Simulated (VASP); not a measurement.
# B (R-3m) in VASP: further runs

B is run at these levels: r2SCAN; tasks: single point.

All numbers are computed with VASP 6.6.1; they aren't measurements. Logs are shortened: lines on timing, memory, paths and dates and some standing lists are left out, and cuts for length are marked.

## Step 1: The cell of the first run

It takes space group R-3m (No. 166, trigonal). The conventional cell has a = 2.853 Å, b = 2.853 Å, c = 12.440 Å, α = 90.00°, β = 90.00°, γ = 120.00°. Within 2.2 Å of B (site symmetry 3m) lie 5 B at 1.64 to 1.86 Å. Within 2.2 Å of B (site symmetry 3m) lie 7 B at 1.64 to 1.86 Å.

## Step 2: Single point, r2SCAN

POSCAR

```
B
1.0
    1.4264445444      0.8235581417      4.1467688503
   -1.4264445444      0.8235581417      4.1467688503
    0.0000000000     -1.6471162834      4.1467688503
B
4
Direct
    0.9336914556      0.9336914556      0.9336914556
    0.1979913678      0.1979913678      0.1979913678
    0.8020086322      0.8020086322      0.8020086322
    0.0663085444      0.0663085444      0.0663085444
```

INCAR.step1

```
SYSTEM = B
  ALGO = Normal
  EDIFF = 1E-5
  ENCUT = 550
  GGA = PE
  GGA_COMPAT = .FALSE.
  ISMEAR = 0
  LASPH = .TRUE.
  LCHARG = .FALSE.
  LREAL = .FALSE.
  LWAVE = .TRUE.
  NBANDS = 14
  NELM = 120
  PREC = Accurate
  SIGMA = 0.1
```

INCAR.step2

```
SYSTEM = B
  ALGO = Normal
  EDIFF = 1E-6
  ENCUT = 550
  GGA_COMPAT = .FALSE.
  ISIF = 2
  ISMEAR = 0
  ISTART = 1
  LASPH = .TRUE.
  LCHARG = .FALSE.
  LMIXTAU = .TRUE.
  LREAL = .FALSE.
  LWAVE = .FALSE.
  METAGGA = R2SCAN
  NBANDS = 14
  NELM = 120
  PREC = Accurate
  SIGMA = 0.1
```

KPOINTS

```
k-points
0
G
  12 12 12
  0 0 0
```

Potentials or basis: VASP PAW PBE potentials, release 64 (B).

Command:

```console
$ cat potpaw_PBE.64/B/POTCAR > POTCAR
$ cp INCAR.step1 INCAR
$ mpirun -np 1 vasp_std > vasp.out
$ cp INCAR.step2 INCAR
$ mpirun -np 1 vasp_std > vasp.out
```

OUTCAR:

```text
SYSTEM = B
   EDIFF = 1E-6
   ENCUT = 550
   ISIF = 2
   ISMEAR = 0
   ISTART = 1
   LASPH = .TRUE.
   LREAL = .FALSE.
   METAGGA = R2SCAN
   NELM = 120
   PREC = Accurate

 ion  position               nearest neighbor table
   1  0.934  0.934  0.934-   3 1.64   4 1.65   2 1.86   2 1.86   2 1.86
   2  0.198  0.198  0.198-   4 1.64   3 1.82   3 1.82   3 1.82   1 1.86   1 1.86   1 1.86
   3  0.802  0.802  0.802-   1 1.64   2 1.82   2 1.82   2 1.82   4 1.86   4 1.86   4 1.86
   4  0.066  0.066  0.066-   2 1.64   1 1.65   3 1.86   3 1.86   3 1.86

  LATTYP: Found a trigonal (rhomboedric) cell.
 ALAT       =     4.4619148298
 COS(alpha) =     0.7955923110

  Lattice vectors:

 A1 = (   1.4264445444,   0.8235581417,   4.1467688503)
 A2 = (  -1.4264445444,   0.8235581417,   4.1467688503)
 A3 = (   0.0000000000,  -1.6471162834,   4.1467688503)

Analysis of symmetry for initial positions (statically):
=====================================================================
 Subroutine PRICEL returns:
 Original cell was already a primitive cell.

 Routine SETGRP: Setting up the symmetry group for a
 trigonal (rhombohedral) supercell.

 Subroutine GETGRP returns: Found 12 space group operations
 (whereof 12 operations were pure point group operations)
 out of a pool of 12 trial point group operations.

The static configuration has the point symmetry D_3d.

Analysis of symmetry for dynamics (positions and initial velocities):
=====================================================================
 Subroutine PRICEL returns:
 Original cell was already a primitive cell.

 Routine SETGRP: Setting up the symmetry group for a
 trigonal (rhombohedral) supercell.

 Subroutine GETGRP returns: Found 12 space group operations
 (whereof 12 operations were pure point group operations)
 out of a pool of 12 trial point group operations.

The dynamic configuration has the point symmetry D_3d.

 Subroutine INISYM returns: Found 12 space group operations
 (whereof 12 operations are pure point group operations),
 and found     1 'primitive' translations

----------------------------------------------------------------------------------------

                                     Primitive cell

  volume of cell :      29.2287

  direct lattice vectors                    reciprocal lattice vectors
     1.426444544  0.823558142  4.146768850     0.350521864  0.202373892  0.080383871
    -1.426444544  0.823558142  4.146768850    -0.350521864  0.202373892  0.080383871
     0.000000000 -1.647116283  4.146768850     0.000000000 -0.404747785  0.080383871

  length of vectors
     4.461914830  4.461914830  4.461914830     0.412652803  0.412652803  0.412652803

  position of ions in fractional coordinates (direct lattice)
     0.933691456  0.933691456  0.933691456
     0.197991368  0.197991368  0.197991368
     0.802008632  0.802008632  0.802008632
     0.066308544  0.066308544  0.066308544

  ion indices of the primitive-cell ions
   primitive index   ion index
                 1           1
                 2           2
                 3           3
                 4           4

----------------------------------------------------------------------------------------

 KPOINTS: k-points

Automatic generation of k-mesh.
 Grid dimensions read from file:
 generate k-points for:   12   12   12

 Generating k-lattice:

  Cartesian coordinates                     Fractional coordinates (reciprocal lattice)
     0.029210155  0.016864491  0.006698656     0.083333333 -0.000000000  0.000000000
    -0.029210155  0.016864491  0.006698656    -0.000000000  0.083333333  0.000000000
     0.000000000 -0.033728982  0.006698656     0.000000000  0.000000000  0.083333333

  Length of vectors
     0.034387734  0.034387734  0.034387734

  Shift w.r.t. Gamma in fractional coordinates (k-lattice)
     0.000000000  0.000000000  0.000000000

 Subroutine IBZKPT returns following result:
 ===========================================

 Found    189 irreducible k-points:

 Following reciprocal coordinates:
            Coordinates               Weight
  0.000000  0.000000  0.000000      1.000000
  0.083333  0.000000  0.000000      6.000000
  0.166667  0.000000  0.000000      6.000000
  0.250000  0.000000  0.000000      6.000000
  0.333333  0.000000 -0.000000      6.000000
  0.416667  0.000000  0.000000      6.000000
[... 16 lines left out ...]
  0.500000  0.166667 -0.000000     12.000000
 -0.416667  0.166667 -0.000000     12.000000
 [... further k-points ...]
   k-points           NKPTS =    189   k-points in BZ     NKDIM =    189   number of bands    NBANDS=     14
   number of dos      NEDOS =    301   number of ions     NIONS =      4
   total plane-waves  NPLWV =  46656
   dimension x,y,z NGX =    36 NGY =   36 NGZ =   36
   dimension x,y,z NGXF=    72 NGYF=   72 NGZF=   72
   ions per type =               4
   NGX,Y,Z   is equivalent  to a cutoff of  13.41, 13.41, 13.41 a.u.
   NGXF,Y,Z  is equivalent  to a cutoff of  26.83, 26.83, 26.83 a.u.
 SYSTEM =  B
   PREC   = accura    normal or accurate (medium, high low for compatibility)
   ISTART =      1    job   : 0-new  1-cont  2-samecut
   ICHARG =      0    charge: 1-file 2-atom 10-const
   ISPIN  =      1    spin polarized calculation?
   LNONCOLLINEAR =      F non collinear calculations
   LSORBIT =      F    spin-orbit coupling
   LASPH  =      T    aspherical Exc in radial PAW
   ENCUT  =  550.0 eV  40.42 Ry    6.36 a.u.   8.53  8.53  8.53*2*pi/ulx,y,z
   NELM   =    120;   NELMIN=  2; NELMDL=  0     # of ELM steps
   EDIFF  = 0.1E-05   stopping-criterion for ELM
   LREAL  =      F    real-space projection
[... 7 lines left out ...]
   TEBEG  =    0.0;   TEEND  =   0.0 temperature during run
   PSTRESS=    0.0 pullay stress
   NELECT =      12.0000    total number of electrons
   NUPDOWN=      -1.0000    fix difference up-down
   EMIN   =  10.00;   EMAX   =-10.00  energy-range for DOS
   EFERMI =   0.00;   METHOD = LEGACY
   ISMEAR =     0;   SIGMA  =   0.10  broadening in eV -4-tet -1-fermi 0-gaus
   EFERMI_NEDOS =   21; number of points for ismear=-14 and -15
   IALGO  =     38    algorithm
   IMIX   =      4    mixing-type and parameters
     AMIX     =   0.40;   BMIX     =  1.00
     AMIX_MAG =   1.60;   BMIX_MAG =  1.00
  volume/ion in A,a.u.               =       7.31        49.31
  Fermi-wavevector in a.u.,A,eV,Ry     =   1.216742  2.299309 20.142896  1.480461
  Thomas-Fermi vector in A             =   2.352086
   LORBIT       =      0    0 simple, 1 ext, 2 COOP (PROOUT), +10 PAW based schemes
   METAGGA = R2SCAN    functional components
   LHFCALC =     F    Hartree Fock is set to
   AEXX    =    0.0000 exact exchange contribution
   IVDW    =     0    specifies the selected vdW correction
   LEPSILON=     F    determine dielectric tensor
   LRPA    =     F    only Hartree local field effects (RPA)
 non-spin polarized calculation
 Gauss-broadening in eV      SIGMA  =   0.10
  energy-cutoff  :      550.00
  volume of cell :       29.23
 maximum number of plane-waves:       883
 NGX is ok and might be reduce to    36

 number of electron      12.0000000 magnetization

 Free energy of the ion-electron system (eV)
  ---------------------------------------------------
  ext. energy  EPLUGINS =         0.00000000
  ---------------------------------------------------
  free energy    TOTEN  =       -28.66963600 eV

  energy without entropy =      -28.66670400  energy(sigma->0) =      -28.66817000

 E-fermi :   6.1671     XC(G=0): -12.3460

 val. band max:        6.1632454048   @ k =  -0.4167   0.3333   0.0000
 cond. band min:       6.1801529090   @ k =   0.4167   0.1667   0.1667
 fundamental gap:      0.0169075042
 Fermi energy:         6.1670822733

 k-point     1 :       0.0000    0.0000    0.0000
  band No.  band energies     occupation
      1     -10.8781      2.00000
      2      -3.3012      2.00000
      3      -2.4931      2.00000
      4       5.3376      2.00000
      5       5.3376      2.00000
      6       9.6413      0.00000
      7       9.6413      0.00000
      8      12.5376      0.00000
      9      12.7171      0.00000
     10      13.1889      0.00000
     11      13.1889      0.00000
     12      17.9206      0.00000
     13      17.9206      0.00000
     14      20.3553      0.00000

 k-point     2 :       0.0833    0.0000    0.0000
  band No.  band energies     occupation
      1     -10.7371      2.00000
      2      -3.3048      2.00000
      3      -2.2458      2.00000
      4       4.4832      2.00000
      5       4.9991      2.00000
      6       8.7873      0.00000
      7       9.4721      0.00000
      8      12.7316      0.00000
      9      13.2691      0.00000
     10      13.6647      0.00000
     11      13.6924      0.00000
     12      17.6582      0.00000
     13      18.2229      0.00000
     14      20.0298      0.00000

 k-point     3 :       0.1667    0.0000    0.0000
  band No.  band energies     occupation
      1     -10.3155      2.00000
      2      -3.1987      2.00000
      3      -1.6557      2.00000
      4       2.6606      2.00000
      5       4.2550      2.00000
      6       7.1366      0.00000
      7       8.9361      0.00000
      8      12.2951      0.00000
      9      14.4356      0.00000
     10      14.9455      0.00000
     11      15.0345      0.00000
     12      16.9383      0.00000
     13      18.7308      0.00000
     14      18.8310      0.00000

 k-point     4 :       0.2500    0.0000    0.0000
  band No.  band energies     occupation
      1      -9.6187      2.00000
      2      -2.9143      2.00000
      3      -1.0318      2.00000
      4       0.8087      2.00000
      5       3.4761      2.00000
      6       5.3867      2.00000
      7       8.2443      0.00000
      8      11.7535      0.00000
      9      14.2753      0.00000
     10      15.0516      0.00000
     11      16.7063      0.00000
     12      16.9503      0.00000
     13      19.1384      0.00000
     14      19.3208      0.00000

 k-point     5 :       0.3333    0.0000   -0.0000
  band No.  band energies     occupation
      1      -8.6606      2.00000
      2      -2.7721      2.00000
      3      -1.4788      2.00000
      4       0.4820      2.00000
      5       2.8495      2.00000
      6       3.8175      2.00000
      7       7.6367      0.00000
      8      11.3077      0.00000
      9      12.5796      0.00000
     10      14.0855      0.00000
     11      18.1106      0.00000
[... 276 lines left out ...]
 k-point    22 :       0.4167    0.1667    0.0000
  band No.  band energies     occupation
      1      -8.1715      2.00000
      2      -3.0352      2.00000
      3      -1.5052      2.00000
      4       0.8551      2.00000
      5       1.6542      2.00000
      6       3.7706      2.00000
      7       6.5115      0.00000
      8      11.9133      0.00000
      9      13.9273      0.00000
     10      15.8350      0.00000
     11      16.7454      0.00000
     12      17.8579      0.00000
     13      18.9525      0.00000
     14      19.9602      0.00000

 k-point    23 :       0.5000    0.1667   -0.0000
  band No.  band energies     occupation
      1      -7.0123      2.00000
      2      -3.8819      2.00000
      3      -1.5301      2.00000
      4       0.4423      2.00000
      5       1.7548      2.00000
      6       3.0788      2.00000
      7       5.6866      2.00000
      8      10.7912      0.00000
      9      13.7114      0.00000
     10      16.0985      0.00000
     11      17.6220      0.00000
     12      18.8496      0.00000
     13      19.4382      0.00000
     14      20.3942      0.00000

 k-point    24 :      -0.4167    0.1667   -0.0000
  band No.  band energies     occupation
      1      -6.1914      2.00000
      2      -4.8008      2.00000
      3      -0.9057      2.00000
      4       0.4977      2.00000
      5       1.2009      2.00000
      6       2.6084      2.00000
      7       5.3323      2.00000
      8      10.8351      0.00000
      9      13.6391      0.00000
     10      16.1384      0.00000
     11      17.3808      0.00000
     12      19.5752      0.00000
     13      20.3053      0.00000
     14      20.9754      0.00000

 [... further k-points ...]

------------------------ aborting loop because EDIFF is reached ----------------------------------------

  FORCE on cell =-STRESS in cart. coord.  units (eV):
  Direction    XX          YY          ZZ          XY          YZ          ZX
  --------------------------------------------------------------------------------------
  -------------------------------------------------------------------------------------
  Total        0.0329592      0.0329592      0.0386161      0.0000000     -0.0000000      0.0000000
  in kB        1.8066600      1.8066600      2.1167471      0.0000000     -0.0000000      0.0000000
  external PRESSURE =       1.9100223 kB  Pullay stress =       0.0000000 kB

 VOLUME and BASIS-vectors are now :
 -----------------------------------------------------------------------------
  energy-cutoff  :      550.00
  volume of cell :       29.23
      direct lattice vectors                 reciprocal lattice vectors
     1.426444544  0.823558142  4.146768850     0.350521864  0.202373892  0.080383871
    -1.426444544  0.823558142  4.146768850    -0.350521864  0.202373892  0.080383871
     0.000000000 -1.647116283  4.146768850     0.000000000 -0.404747785  0.080383871

 POSITION                                       TOTAL-FORCE (eV/Angst)
 -----------------------------------------------------------------------------------
      0.00000      0.00000     11.61541         0.000000     -0.000000      0.032398
      0.00000      0.00000      2.46307         0.000000      0.000000      0.016336
      0.00000      0.00000      9.97723         0.000000     -0.000000     -0.016336
      0.00000      0.00000      0.82490         0.000000      0.000000     -0.032398
 -----------------------------------------------------------------------------------
    total drift:                               -0.000000     -0.000000     -0.000000

  FREE ENERGIE OF THE ION-ELECTRON SYSTEM (eV)
  ---------------------------------------------------
  free  energy   TOTEN  =       -28.6696360014 eV

  energy  without entropy=      -28.6667039954  energy(sigma->0) =      -28.66817000
```

Wall time 14 min (1 thread of Oxide Virtual Turin-like, shared host); peak memory 0.2 GiB.

Results:

| Property | Result |
| --- | --- |
| Free energy | -28.6696 eV |
| Pressure | 0.2 GPa |
| Largest force | 0.032 eV/Å |
| Band gap on the k mesh | zero (bands 6 and 7 overlap by 5.56 eV) |

Forces in eV/Å, atoms in the order of the input:
```
B    0.000  0.000  0.032
B    0.000  0.000  0.016
B    0.000  0.000 -0.016
B    0.000  0.000 -0.032
```

Levels at points of the mesh, in eV from the Fermi level:
| k point | band 2 | band 3 | band 4 | band 5 | band 6 | band 7 | band 8 | band 9 | band 10 | band 11 |
| --- | --- | --- | --- | --- | --- | --- | --- | --- | --- | --- |
| (0.00, 0.00, 0.00) | -9.47 | -8.66 | -0.83 | -0.83 | 3.47 | 3.47 | 6.37 | 6.55 | 7.02 | 7.02 |
| (0.50, 0.00, 0.00) | -11.26 | -6.86 | -5.76 | -3.85 | -3.40 | 0.93 | 4.09 | 4.76 | 7.36 | 13.43 |
| (0.50, 0.50, 0.00) | -11.26 | -7.43 | -6.38 | -4.46 | -2.97 | 4.00 | 4.52 | 6.11 | 7.46 | 8.82 |
| (0.50, 0.50, 0.50) | -12.80 | -3.26 | -1.37 | -1.37 | 0.99 | 6.62 | 6.62 | 6.77 | 6.77 | 7.97 |

Caveat: the PAW data sets were made with another functional, which shifts forces and pressure a little.

## Step 3: Single point, r2SCAN

POSCAR

```
B
1.0
    1.4266490991      0.8236762414      4.1468864005
   -1.4266490991      0.8236762414      4.1468864005
    0.0000000000     -1.6473524828      4.1468864005
B
4
Direct
    0.9336820106      0.9336820106      0.9336820106
    0.1979828751      0.1979828751      0.1979828751
    0.8020171249      0.8020171249      0.8020171249
    0.0663179894      0.0663179894      0.0663179894
```

INCAR.step1

```
SYSTEM = B
PREC = Accurate ; ENCUT = 550
ISMEAR = 0 ; SIGMA = 0.1
LREAL = .FALSE. ; LASPH = .TRUE.
NELM = 120 ; NBANDS = 14
GGA = PE ; ALGO = Normal
EDIFF = 1E-5 ; LWAVE = .TRUE.
LCHARG = .FALSE. ; GGA_COMPAT = .FALSE.
```

INCAR.step2

```
SYSTEM = B
PREC = Accurate ; ENCUT = 550
EDIFF = 1E-6 ; ISMEAR = 0
SIGMA = 0.1 ; LREAL = .FALSE.
LASPH = .TRUE. ; NELM = 120
ALGO = Normal ; ISIF = 2
LWAVE = .FALSE. ; LCHARG = .TRUE.
METAGGA = R2SCAN ; LMIXTAU = .TRUE.
LELF = .TRUE. ; LVHAR = .TRUE.
NBANDS = 14 ; ISTART = 1
GGA_COMPAT = .FALSE.
```

KPOINTS

```
Automatic mesh
0
G
  18 18 18
  0 0 0
```

Potentials or basis: VASP PAW PBE potentials, release 64 (B).

Command:

```console
$ cat potpaw_PBE.64/B/POTCAR > POTCAR
$ cp INCAR.step1 INCAR
$ mpirun -np 1 vasp_std > vasp.out
$ cp INCAR.step2 INCAR
$ mpirun -np 1 vasp_std > vasp.out
```

Wall time 42 min (1 thread of Oxide Virtual Turin-like, shared host); peak memory 0.31 GiB.

Results (log left out):

- Free energy: -28.6726 eV
- Pressure: 0.2 GPa
- Largest force: 0.031 eV/Å
- Band gap on the k mesh: zero (bands 6 and 7 overlap by 5.59 eV)

Forces on the atoms (eV/Å):
```
B    0.000  0.000  0.031
B    0.000  0.000  0.009
B    0.000  0.000 -0.009
B    0.000  0.000 -0.031
```

Stress tensor (GPa, compression positive):
```
0.13 0.00 0.00
0.00 0.13 0.00
0.00 0.00 0.29
```

Levels at points of the mesh, in eV from the Fermi level:
```csv
k point,band 4,band 5,band 6,band 7,band 8,band 9
"(0.00, 0.00, 0.00)",-0.81,-0.81,3.49,3.49,6.38,6.57
"(0.50, 0.00, 0.00)",-5.74,-3.83,-3.38,0.95,4.11,4.78
"(0.50, 0.50, 0.00)",-6.36,-4.45,-2.96,4.02,4.53,6.12
"(0.50, 0.50, 0.50)",-1.35,-1.35,1.01,6.64,6.64,6.78
```

Caveat: the PAW data sets were made with another functional, which shifts forces and pressure a little.
